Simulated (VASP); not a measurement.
# H2Os (P1) in VASP: a series of runs, part 2 of 2

VASP 6.6.1. The steps go on from the part before.

### Step 4. Relaxation of cell and atoms, PBE

This run uses another cell than the first one, of 9.64 Å³/atom.

INCAR reads:

```
SYSTEM = H2Os
PREC     = Accurate       ! precision mode
ENCUT    = 600            ! plane-wave cutoff, eV
EDIFF    = 1E-6           ! SCF threshold, eV
ISMEAR   = 0              ! smearing method
SIGMA    = 0.2            ! smearing width, eV
LREAL    = .FALSE.        ! projectors in reciprocal space
LASPH    = .TRUE.         ! aspherical terms in the spheres
NELM     = 80             ! most SCF steps
ALGO     = Normal         ! electronic algorithm
ISIF     = 3              ! what is computed and relaxed
LWAVE    = .FALSE.        ! write WAVECAR
LCHARG   = .FALSE.        ! write CHGCAR
GGA      = PE             ! functional
IBRION   = 2              ! ionic algorithm
NSW      = 80             ! ionic steps
EDIFFG   = -0.025         ! ionic threshold
```

KPOINTS reads:

```
regular mesh
0
G
  8 8 4
  0 0 0
```

POSCAR reads:

```
H2Os
1.0
    2.5871743047      0.0017567336     -0.0338244247
    0.0017567336      2.5775275613     -0.0049490792
   -0.1148422325     -0.0168033397      8.6743644737
H Os
4 2
Direct
    0.5106258008      0.5351862967      0.1168415957
    0.4453265088      0.5399215466      0.6012186723
    0.6143644971      0.4958345843      0.3848911569
    0.4338894804      0.5035259045      0.9067480518
   -0.0347390741     -0.0999650086      0.5043779598
    0.0305327869      0.0254966766     -0.0140774366
```

Launch:

```bash
$ cat potpaw_PBE.64/H/POTCAR potpaw_PBE.64/Os/POTCAR > POTCAR
$ mpirun -np 1 vasp_std > vasp.out
```

It took 33 min on 1 thread of Intel Xeon 6975P-C (Granite Rapids), shared host; peak memory 0.34 GiB.

It converged, with:

- Free energy: -32.5108 eV
- Relaxed volume: 10.80 Å³/atom
- Relaxed cell: a = 2.568 Å, b = 2.566 Å, c = 9.847 Å, α = 92.74°, β = 88.39°, γ = 89.94°
- Space group after relaxing (to 0.1 Å): P1 (No. 1)
- Energy gained by relaxing: 373.4 meV/atom
- Ionic steps: 67
- Pressure after relaxing: 0.3 GPa
- Largest force after relaxing: 0.020 eV/Å
- Band gap on the k mesh: zero (bands 10 and 11 overlap by 1.21 eV)

Forces in eV/Å, atoms in the order of the input:
```
H   -0.016  0.001 -0.008
H   -0.020  0.002 -0.001
H    0.014  0.003 -0.004
H    0.013  0.001 -0.005
Os   0.012 -0.002  0.006
Os  -0.003 -0.006  0.012
```

Stress tensor (GPa, compression positive):
```
 0.29 -0.01 -0.20
-0.01  0.32 -0.01
-0.20 -0.01  0.29
```

Step by step:
```
step  energy change (eV)  largest force (eV/Å)  pressure (GPa)  volume (Å³)
   1              0.0000                1.6274            5.28        57.83
   3             -0.2116                0.9181           -5.35        60.86
   5             -0.4106                1.0438            1.67        59.47
   7             -0.6012                1.5453            3.73        60.18
   9             -0.9081                1.5811            1.04        62.54
  11             -1.2704                1.7285           -3.13        66.75
  13             -1.4509                1.4608           -4.46        67.74
  15             -1.6543                1.1565            0.74        65.28
  17             -1.7074                0.6287           -0.18        65.25
  19             -1.7639                0.3253           -0.39        64.93
  21             -1.7874                0.1731            0.93        64.42
  23             -1.7959                0.2105           -0.91        65.11
  25             -1.8206                0.3947            0.72        64.84
  27             -1.8259                0.5951            1.61        64.69
  29             -1.8393                0.5911            1.63        64.79
  31             -1.8595                0.8311            2.03        65.16
  33             -1.8805                0.5712            1.14        65.33
  35             -1.8962                0.7323           -4.34        67.77
  37             -1.9389                0.3761           -1.46        66.46
  39             -1.9848                0.6811            0.61        65.62
  41             -1.9841                0.6731            1.98        64.37
  43             -2.0624                0.4265           -0.03        65.18
  45             -2.1161                0.3692           -0.18        64.68
  47             -2.1416                0.3925            0.19        64.32
  49             -2.1640                0.3956           -1.72        64.67
  51             -2.1940                0.4725            0.59        63.63
  53             -2.2104                0.3732            0.27        63.72
  55             -2.2282                0.1430            0.83        63.55
  57             -2.2341                0.0993           -0.62        64.10
  59             -2.2361                0.0868            0.23        63.88
  61             -2.2378                0.0700           -0.04        64.18
  63             -2.2390                0.0600            0.14        64.36
  65             -2.2399                0.0443           -0.05        64.65
  67             -2.2405                0.0198            0.30        64.79
```

Final structure:
```xyz
6
Lattice="2.5675 0.0028 0.0278 0.0005 2.5656 -0.0627 0.1703 -0.2298 9.8433" Properties=species:S:1:pos:R:3 pbc="T T T"
H     0.8188    1.3595    1.2386
H     1.3932    1.5837    6.1538
H     1.4161    1.5193    3.6346
H     0.9939    1.0678    8.5606
Os    0.1184    1.5505    4.8798
Os    0.8219    0.0471    0.0085
```

Levels at points of the mesh, in eV from the Fermi level:
```
           k point  band 6  band 7  band 8  band 9  band 10  band 11  band 12  band 13  band 14
(0.00, 0.00, 0.00)   -4.25   -3.64   -3.60    0.28     0.28     0.82     0.83     2.45     2.45
(0.50, 0.00, 0.00)   -2.76   -1.91   -1.29   -0.67    -0.52     0.76     0.91     1.41     5.26
(0.00, 0.50, 0.00)   -2.74   -1.91   -1.28   -0.68    -0.53     0.76     0.92     1.40     5.20
(0.50, 0.50, 0.00)   -2.53   -1.42   -0.97   -0.20    -0.15     4.69     4.69     7.08     7.28
(0.00, 0.00, 0.50)   -4.70   -3.61   -3.61    0.28     0.28     0.82     0.83     2.45     2.45
(0.50, 0.00, 0.50)   -2.81   -1.88   -1.21   -0.67    -0.52     0.76     0.87     1.41     5.12
(0.00, 0.50, 0.50)   -2.80   -1.84   -1.24   -0.68    -0.53     0.76     0.87     1.40     5.20
(0.50, 0.50, 0.50)   -2.55   -1.20   -1.19   -0.19    -0.17     4.69     4.69     7.23     7.24
```

Caveat: spin-orbit coupling is left out, which moves the levels of the heavy elements.

### Step 5. Summary

| task | cell | k mesh | cutoff (eV) | smearing | gap on the mesh (eV) | pressure (GPa) | relaxed volume (Å³/atom) | largest force (eV/Å) |
| --- | --- | --- | --- | --- | --- | --- | --- | --- |
| single point | a = 2.571, b = 2.643, c = 9.401 Å, angles 96.3, 91.9, 91.9°, 6 atoms, atomic positions A | 6 × 6 × 2 | 520 | gaussian 0.1 eV | none | 0.3 | - | 0.07 |
| relaxation of cell and atoms | relaxed from a = 2.584, b = 2.620, c = 9.427 Å, angles 96.4, 91.9, 90.5°, 6 atoms, atomic positions B | 6 × 6 × 2 | 600 | gaussian 0.1 eV | none | -0.1 | 10.60 | 0.04 |
| relaxation of cell and atoms | relaxed from a = 2.587, b = 2.578, c = 8.675 Å, angles 90.2, 91.5, 89.9°, 6 atoms, atomic positions C | 8 × 8 × 4 | 600 | gaussian 0.2 eV | none | 0.3 | 10.80 | 0.02 |

Alike in all rows: level PBE; potentials or basis VASP PAW PBE potentials, release 64 (H, Os); no spin polarisation.

Caveats: some runs use coarse meshes; spin-orbit coupling is left out, which moves the levels of the heavy elements.

Total energies depend on the potentials used, so only differences within one code and one set of settings carry meaning.
